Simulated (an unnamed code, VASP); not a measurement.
# Two plane-wave programs on Nb

```
Nb
1.0
     2.80414    0.00000    0.00000
    -1.40207    2.42846    0.00000
     0.00000    0.00000   10.36402
Nb
4
Direct
  0.00000 0.00000 0.00000
  0.00000 0.00000 0.50000
  0.33333 0.66667 0.25000
  0.66667 0.33333 0.75000
```

Alike in both runs: functional LDA; k mesh 12 × 12 × 4; occupations fermi-dirac, width 0.1 eV; no spin polarisation.

The unnamed code relaxed the structure, and its values are those at the end. VASP's run is a single point on that final structure, the one shown.

|  | VASP | unnamed code |
| --- | --- | --- |
| version | VASP 6.6.1 | unnamed code |
| potentials or method | VASP PAW LDA potentials, release 64 (Nb_sv) | plane waves (420 eV) with PAW, scalar-relativistic |
| plane-wave cutoff (eV) | 520 | 420 |
| valence electrons in the cell | 52 | 52 |

The unnamed code gave:

- pressure (GPa): 0.0

Which values does VASP return?

Pressure (GPa): -0.1.

The unnamed code warns that its potentials were made for another functional, while VASP's fit it. LDA's correlation is that of Perdew and Zunger in VASP and of Perdew and Wang (1992) in the unnamed code.
